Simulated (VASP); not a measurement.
A run of VASP 6.6.1:

File INCAR:

```
PREC = Accurate
ENCUT = 600
EDIFF = 1E-7
ISMEAR = 0
SIGMA = 0.1
LREAL = False
LASPH = True
NELM = 120
ALGO = Normal
ISIF = 3
LWAVE = False
LCHARG = False
GGA = PE
IBRION = 2
NSW = 90
EDIFFG = -0.04
GGA_COMPAT = False
NELMIN = 4
```

KPOINTS

```
Automatic mesh
0
Gamma
  6 6 6
```

File POSCAR:

```
HfN
1.0
    3.1145833100      0.0000000000      0.0000000000
   -1.5572916500      2.6973082700      0.0000000000
    0.0000000000      0.0000000000      3.4052323800
Hf N
1 1
Direct
    0.0000000000      0.0000000000      0.5000000000
    0.0000000000      0.0000000000      0.0000000000
```

Potentials or basis: VASP PAW PBE potentials, release 64 (Hf_pv, N).

Launch:

```bash
$ cat potpaw_PBE.64/Hf_pv/POTCAR potpaw_PBE.64/N/POTCAR > POTCAR
$ mpirun -np 1 vasp_std > vasp.out
```

Hardware: 1 thread of Intel Xeon 8481C, with other jobs on the host.

Estimate the wall time of this run.

Run time: 2.2 min on 1 thread of Intel Xeon 8481C, on a shared host, peak memory 0.18 GiB. Counts: scf iterations 157, k points 28, ion steps 13.
